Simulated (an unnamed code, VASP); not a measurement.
**ZrSi6 in VASP and in the unnamed code**

```
Zr Si
1.0
     5.74586    0.00000    0.00000
     0.00000    5.74586    0.00000
     0.00000    0.00000    5.74586
Zr Si
1 6
Direct
  0.50000 0.50000 0.50000
  0.69860 0.00000 0.00000
  0.30140 0.00000 0.00000
  0.00000 0.69860 0.00000
  0.00000 0.30140 0.00000
  0.00000 0.00000 0.69860
  0.00000 0.00000 0.30140
```

Alike in both runs: functional PBE; k mesh 8 × 8 × 8; occupations gaussian, width 0.1 eV; collinear spin.

The unnamed code relaxed the structure, and its values are those at the end. VASP's run is a single point on that final structure, the one shown.

```csv
,VASP,unnamed code
version,VASP 6.6.1,unnamed code
potentials or method,"VASP PAW PBE potentials, release 64 (Zr_sv, Si)","scalar-relativistic, plane waves, PAW"
plane-wave cutoff (eV),520,420
valence electrons in the cell,36,36
```

```tsv
	VASP	unnamed code	unnamed code less VASP
gap on the k mesh at the Fermi level (eV)	none	none	-
pressure (GPa)	-0.1	0.0	+0.07
net moment per atom (μB)	0.33	0.33	0.000
size of the moment on the site where the two differ most (μB)	1.47	2.05	+0.582
```

Site moments also hang on the region over which each program counts them. A gap of «none» marks a metal or a gap that the smearing closes. The unnamed code's warnings: given moment on shells.

Run times:

|  | VASP | unnamed code |
| --- | --- | --- |
| wall time | not given | 162 s |
| run on | 1 core | 1 thread |
| processor | Intel Xeon 6975P-C (Granite Rapids) | Arm Neoverse V1 |
| launch command | `mpirun -np 1 vasp_std > vasp.out` | `dft run input.yaml --threads 1 --pin off --max-ram 2048MiB --backend cpu --events-out ev --progress --plain --runs-dir out` |

Each time is that of a single run on a host shared with other jobs, which can slow it. The unnamed code's time covers its whole relaxation, of 6 steps. The unnamed code was a development build. These times show the scale of the cost.
